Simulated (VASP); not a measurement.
# Sn (Fd-3m) in VASP: notebook

The runs below take Sn through single point, with r2SCAN, r2SCAN+D4.

Program: VASP 6.6.1. These are calculated values, not measurements. Logs are shortened: lines on timing, memory, paths and dates and some standing lists are left out, and cuts for length are marked.

### 1 The cell of the first run

Symmetry: Fd-3m, No. 227, cubic system. Conventional cell: a = 6.569 Å, b = 6.569 Å, c = 6.569 Å, α = 90.00°, β = 90.00°, γ = 90.00°. Within 3.7 Å of Sn (site symmetry -43m) lie 4 Sn at 2.84 Å.

This isn't the form of Sn at room conditions, which is tetragonal (white tin).

### 2 Single point, r2SCAN, collinear spin, zero start

Contents of POSCAR:

```
Sn
1.0
    0.0000000000      3.2844597792      3.2844597792
    3.2844597792      0.0000000000      3.2844597792
    3.2844597792      3.2844597792      0.0000000000
Sn
2
Direct
    0.0000000000      0.0000000000      0.0000000000
    0.2500000000      0.2500000000      0.2500000000
```

Contents of INCAR.step1:

```
ALGO = Normal
EDIFF = 1E-5
ENCUT = 550
GGA = PE
GGA_COMPAT = False
ISMEAR = -1
ISPIN = 2
LASPH = True
LCHARG = False
LREAL = False
LWAVE = True
MAGMOM = 0 0
NBANDS = 25
NELM = 200
PREC = Accurate
SIGMA = 0.02
```

Contents of INCAR.step2:

```
ALGO = Normal
EDIFF = 1E-6
ENCUT = 550
GGA_COMPAT = False
ISIF = 2
ISMEAR = -1
ISPIN = 2
ISTART = 1
LASPH = True
LCHARG = True
LELF = True
LMIXTAU = True
LORBIT = 11
LREAL = False
LVHAR = True
LWAVE = False
MAGMOM = 0 0
METAGGA = R2SCAN
NBANDS = 25
NELM = 200
PREC = Accurate
SIGMA = 0.02
```

Contents of KPOINTS:

```
k-points
0
Gamma
  4 4 4
```

Potentials or basis: VASP PAW PBE potentials, release 64 (Sn_d).

The run is started by

```bash
cat potpaw_PBE.64/Sn_d/POTCAR > POTCAR
cp INCAR.step1 INCAR
mpirun -np 1 vasp_std > vasp.out
cp INCAR.step2 INCAR
mpirun -np 1 vasp_std > vasp.out
```

OUTCAR:

```text
EDIFF = 1E-6
   ENCUT = 550
   ISIF = 2
   ISMEAR = -1
   ISPIN = 2
   ISTART = 1
   LASPH = True
   LORBIT = 11
   LREAL = False
   METAGGA = R2SCAN
   NELM = 200
   PREC = Accurate

 ion  position               nearest neighbor table
   1  0.000  0.000  0.000-   2 2.84   2 2.84   2 2.84   2 2.84
   2  0.250  0.250  0.250-   1 2.84   1 2.84   1 2.84   1 2.84

  LATTYP: Found a face centered cubic cell.
 ALAT       =     6.5689195584

  Lattice vectors:

 A1 = (   0.0000000000,   3.2844597792,   3.2844597792)
 A2 = (   3.2844597792,   0.0000000000,   3.2844597792)
 A3 = (   3.2844597792,   3.2844597792,   0.0000000000)

Analysis of symmetry for initial positions (statically):
=====================================================================
 Subroutine PRICEL returns:
 Original cell was already a primitive cell.

 Routine SETGRP: Setting up the symmetry group for a
 face centered cubic supercell.

 Subroutine GETGRP returns: Found 48 space group operations
 (whereof 24 operations were pure point group operations)
 out of a pool of 48 trial point group operations.

The static configuration has the point symmetry T_d .
 The point group associated with its full space group is O_h .

Analysis of symmetry for dynamics (positions and initial velocities):
=====================================================================
 Subroutine PRICEL returns:
 Original cell was already a primitive cell.

 Routine SETGRP: Setting up the symmetry group for a
 face centered cubic supercell.

 Subroutine GETGRP returns: Found 48 space group operations
 (whereof 24 operations were pure point group operations)
 out of a pool of 48 trial point group operations.

The dynamic configuration has the point symmetry T_d .
 The point group associated with its full space group is O_h .

Analysis of structural, dynamic, and magnetic symmetry:
=====================================================================
 Subroutine PRICEL returns:
 Original cell was already a primitive cell.

 Routine SETGRP: Setting up the symmetry group for a
 face centered cubic supercell.

 Subroutine GETGRP returns: Found 48 space group operations
 (whereof 24 operations were pure point group operations)
 out of a pool of 48 trial point group operations.

The overall configuration has the point symmetry T_d .
 The point group associated with its full space group is O_h .

 Subroutine INISYM returns: Found 48 space group operations
 (whereof 24 operations are pure point group operations),
 and found     1 'primitive' translations

----------------------------------------------------------------------------------------

                                     Primitive cell

  volume of cell :      70.8634

  direct lattice vectors                    reciprocal lattice vectors
     0.000000000  3.284459779  3.284459779    -0.152232036  0.152232036  0.152232036
     3.284459779  0.000000000  3.284459779     0.152232036 -0.152232036  0.152232036
     3.284459779  3.284459779  0.000000000     0.152232036  0.152232036 -0.152232036

  length of vectors
     4.644927565  4.644927565  4.644927565     0.263673621  0.263673621  0.263673621

  position of ions in fractional coordinates (direct lattice)
     0.000000000  0.000000000  0.000000000
     0.250000000  0.250000000  0.250000000

  ion indices of the primitive-cell ions
   primitive index   ion index
                 1           1
                 2           2

----------------------------------------------------------------------------------------

 KPOINTS: k-points

Automatic generation of k-mesh.
 Grid dimensions read from file:
 generate k-points for:    4    4    4

 Generating k-lattice:

  Cartesian coordinates                     Fractional coordinates (reciprocal lattice)
    -0.038058009  0.038058009  0.038058009     0.250000000  0.000000000  0.000000000
     0.038058009 -0.038058009  0.038058009     0.000000000  0.250000000  0.000000000
     0.038058009  0.038058009 -0.038058009     0.000000000  0.000000000  0.250000000

  Length of vectors
     0.065918405  0.065918405  0.065918405

  Shift w.r.t. Gamma in fractional coordinates (k-lattice)
     0.000000000  0.000000000  0.000000000

 Subroutine IBZKPT returns following result:
 ===========================================

 Found      8 irreducible k-points:

 Following reciprocal coordinates:
            Coordinates               Weight
  0.000000  0.000000  0.000000      1.000000
  0.250000  0.000000  0.000000      8.000000
  0.500000  0.000000  0.000000      4.000000
  0.250000  0.250000  0.000000      6.000000
  0.500000  0.250000  0.000000     24.000000
 -0.250000  0.250000  0.000000     12.000000
  0.500000  0.500000  0.000000      3.000000
 -0.250000  0.500000  0.250000      6.000000
   k-points           NKPTS =      8   k-points in BZ     NKDIM =      8   number of bands    NBANDS=     25
   number of dos      NEDOS =    301   number of ions     NIONS =      2
   total plane-waves  NPLWV =  46656
   dimension x,y,z NGX =    36 NGY =   36 NGZ =   36
   dimension x,y,z NGXF=    72 NGYF=   72 NGZF=   72
   ions per type =               2
   NGX,Y,Z   is equivalent  to a cutoff of  12.88, 12.88, 12.88 a.u.
   NGXF,Y,Z  is equivalent  to a cutoff of  25.77, 25.77, 25.77 a.u.
 SYSTEM =  unknown system
   PREC   = accura    normal or accurate (medium, high low for compatibility)
   ISTART =      1    job   : 0-new  1-cont  2-samecut
   ICHARG =      0    charge: 1-file 2-atom 10-const
   ISPIN  =      2    spin polarized calculation?
   LNONCOLLINEAR =      F non collinear calculations
   LSORBIT =      F    spin-orbit coupling
   LASPH  =      T    aspherical Exc in radial PAW
   ENCUT  =  550.0 eV  40.42 Ry    6.36 a.u.   8.88  8.88  8.88*2*pi/ulx,y,z
   NELM   =    200;   NELMIN=  2; NELMDL=  0     # of ELM steps
   EDIFF  = 0.1E-05   stopping-criterion for ELM
   LREAL  =      F    real-space projection
   EDIFFG = 0.1E-04   stopping-criterion for IOM
   NSW    =      0    number of steps for IOM
   IBRION =     -1    ionic relax: 0-MD 1-quasi-New 2-CG
   NFREE  =      0    steps in history (QN), initial steepest desc. (CG)
   ISIF   =      2    stress and relaxation
   ISYM   =      2    0-nonsym 1-usesym 2-fastsym
   POTIM  = 0.5000    time-step for ionic-motion
   TEBEG  =    0.0;   TEEND  =   0.0 temperature during run
   PSTRESS=    0.0 pullay stress
   NELECT =      28.0000    total number of electrons
   NUPDOWN=      -1.0000    fix difference up-down
   EMIN   =  10.00;   EMAX   =-10.00  energy-range for DOS
   EFERMI =   0.00;   METHOD = LEGACY
   ISMEAR =    -1;   SIGMA  =   0.02  broadening in eV -4-tet -1-fermi 0-gaus
   EFERMI_NEDOS =   21; number of points for ismear=-14 and -15
   IALGO  =     38    algorithm
   IMIX   =      4    mixing-type and parameters
     AMIX     =   0.40;   BMIX     =  1.00
     AMIX_MAG =   1.60;   BMIX_MAG =  1.00
  volume/ion in A,a.u.               =      35.43       239.10
  Fermi-wavevector in a.u.,A,eV,Ry     =   1.201306  2.270139 19.635051  1.443136
  Thomas-Fermi vector in A             =   2.337118
   LORBIT       =     11    0 simple, 1 ext, 2 COOP (PROOUT), +10 PAW based schemes
   METAGGA = R2SCAN    functional components
   LHFCALC =     F    Hartree Fock is set to
   AEXX    =    0.0000 exact exchange contribution
   IVDW    =     0    specifies the selected vdW correction
   LEPSILON=     F    determine dielectric tensor
   LRPA    =     F    only Hartree local field effects (RPA)
 spin polarized calculation
  energy-cutoff  :      550.00
  volume of cell :       70.86
 maximum number of plane-waves:      2120
   NGX = 17   NGY = 17   NGZ = 17

 number of electron      27.9999984 magnetization      -0.0000001

 number of electron      27.9999984 magnetization       0.0000001

 Free energy of the ion-electron system (eV)
  ---------------------------------------------------
  ext. energy  EPLUGINS =         0.00000000
  ---------------------------------------------------
  free energy    TOTEN  =       -49.30739946 eV

  energy without entropy =      -49.30540096  energy(sigma->0) =      -49.30640021

 E-fermi :   5.2361     XC(G=0):  -9.3998

 val. band max:        5.2314832635   @ k =   0.0000   0.0000   0.0000
 cond. band min:       5.2842786053   @ k =   0.5000   0.0000   0.0000
 fundamental gap:      0.0527953418
 Fermi energy:         5.2360550258

 spin component 1

 k-point     1 :       0.0000    0.0000    0.0000
  band No.  band energies     occupation
      1     -17.0886      1.00000
      2     -17.0886      1.00000
      3     -17.0886      1.00000
      4     -17.0278      1.00000
      5     -17.0278      1.00000
      6     -16.7331      1.00000
[... 17 lines left out ...]
     24      13.9754      0.00000
     25      16.2799      0.00000
[... 172 lines left out ...]
      2     -17.1555      1.00000
      3     -16.9515      1.00000
      4     -16.9515      1.00000
      5     -16.8804      1.00000
      6     -16.8804      1.00000
[... 17 lines left out ...]
     24      18.4562      0.00000
     25      18.7982      0.00000
 Fermi energy:         5.2360550258

 spin component 2

 k-point     1 :       0.0000    0.0000    0.0000
  band No.  band energies     occupation
      1     -17.0886      1.00000
      2     -17.0886      1.00000
      3     -17.0886      1.00000
      4     -17.0278      1.00000
      5     -17.0278      1.00000
      6     -16.7331      1.00000
[... 17 lines left out ...]
     24      13.9754      0.00000
     25      16.2799      0.00000
[... 173 lines left out ...]
      3     -16.9515      1.00000
      4     -16.9515      1.00000
      5     -16.8804      1.00000
      6     -16.8804      1.00000
[... 17 lines left out ...]
     24      18.4562      0.00000
     25      18.7982      0.00000

------------------------ aborting loop because EDIFF is reached ----------------------------------------

  FORCE on cell =-STRESS in cart. coord.  units (eV):
  Direction    XX          YY          ZZ          XY          YZ          ZX
  --------------------------------------------------------------------------------------
  -------------------------------------------------------------------------------------
  Total        0.1806167      0.1806167      0.1806167      0.0000000      0.0000000     -0.0000000
  in kB        4.0836329      4.0836329      4.0836329      0.0000000      0.0000000     -0.0000000
  external PRESSURE =       4.0836329 kB  Pullay stress =       0.0000000 kB

 VOLUME and BASIS-vectors are now :
 -----------------------------------------------------------------------------
  energy-cutoff  :      550.00
  volume of cell :       70.86
      direct lattice vectors                 reciprocal lattice vectors
     0.000000000  3.284459779  3.284459779    -0.152232036  0.152232036  0.152232036
     3.284459779  0.000000000  3.284459779     0.152232036 -0.152232036  0.152232036
     3.284459779  3.284459779  0.000000000     0.152232036  0.152232036 -0.152232036

 POSITION                                       TOTAL-FORCE (eV/Angst)
 -----------------------------------------------------------------------------------
      0.00000      0.00000      0.00000        -0.000000     -0.000000     -0.000000
      1.64223      1.64223      1.64223         0.000000      0.000000      0.000000
 -----------------------------------------------------------------------------------
    total drift:                                0.000000      0.000000      0.000000

  FREE ENERGIE OF THE ION-ELECTRON SYSTEM (eV)
  ---------------------------------------------------
  free  energy   TOTEN  =       -49.3073994650 eV

  energy  without entropy=      -49.3054009595  energy(sigma->0) =      -49.30640021

 total charge

# of ion       s       p       d       tot
------------------------------------------
    1        1.120   1.261   9.960  12.340
    2        1.120   1.261   9.960  12.340
--------------------------------------------------
tot          2.239   2.521  19.920  24.680

 magnetization (x)

# of ion       s       p       d       tot
------------------------------------------
    1        0.000   0.000   0.000   0.000
    2        0.000   0.000   0.000   0.000
--------------------------------------------------
tot          0.000   0.000   0.000   0.000
```

Wall time 2.1 min (1 thread of Intel Xeon 8481C, shared host); peak memory 0.25 GiB.

Results:

* Free energy: -49.3074 eV
* Pressure: 0.4 GPa
* Band gap on the k mesh: zero (filled and empty bands touch)
* Net moment: 0.00 μB per cell
* Valence electrons inside the program's atomic spheres: Sn 12.34

Caveat: the k points lie up to 0.41 Å⁻¹ apart; the PAW data sets were made with another functional, which shifts forces and pressure a little; spin-orbit coupling is left out, which moves the levels of the heavy elements.

(Part 1 of 2 ends here.)

The gap in the log of VASP goes by the Fermi energy; the results here count the filled bands.